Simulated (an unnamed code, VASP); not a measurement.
**One calculation of Lu4ZrO, two programs**

```
Lu Zr O
1.0
     3.15221   -3.97248    0.00000
     3.15221    3.97248    0.00000
     0.00000    0.00000    5.65251
Lu Zr O
4 1 1
Direct
  0.16686 0.83314 0.00000
  0.83314 0.16686 0.00000
  0.00000 0.50000 0.50000
  0.50000 0.00000 0.50000
  0.50000 0.50000 0.00000
  0.00000 0.00000 0.50000
```

Change from the starting cell: species swapped into the LaAlCu4 type (Cmmm, No. 65).

Alike in both runs: functional PBE; k mesh 4 × 4 × 4; occupations gaussian, width 0.1 eV; no spin polarisation.

The unnamed code relaxed the structure, and its values are those at the end. VASP's run is a single point on that final structure, the one shown.

|  | VASP | unnamed code |
| --- | --- | --- |
| version | VASP 6.6.1 | unnamed code |
| potentials or method | VASP PAW PBE potentials, release 64 (Lu, Zr_sv, O) | scalar-relativistic, plane waves, PAW |
| plane-wave cutoff (eV) | 520 | 420 |
| valence electrons in the cell | 118 | 118 |

|  | VASP | unnamed code | unnamed code less VASP |
| --- | --- | --- | --- |
| gap on the k mesh at the Fermi level (eV) | none | none | - |
| pressure (GPa) | 0.3 | 0.0 | -0.35 |
| rms of the force components (eV/Å) | 0.010 | 0.002 | -0.0077 |

A gap of «none» marks a metal or a gap that the smearing closes.

Spin-orbit coupling is off throughout.

Cost of the runs:

- unnamed code: 293 s of wall time on 1 thread of an Arm Neoverse V1, started by `dft run input.yaml --threads 1 --pin off --max-ram 2560MiB --backend cpu --events-out ev --progress --plain --runs-dir out`.

Each run was timed once on a host shared with other jobs, which can slow it. The unnamed code's time covers its whole relaxation, of 12 steps. The unnamed code was a development build. These times show the scale of the cost.
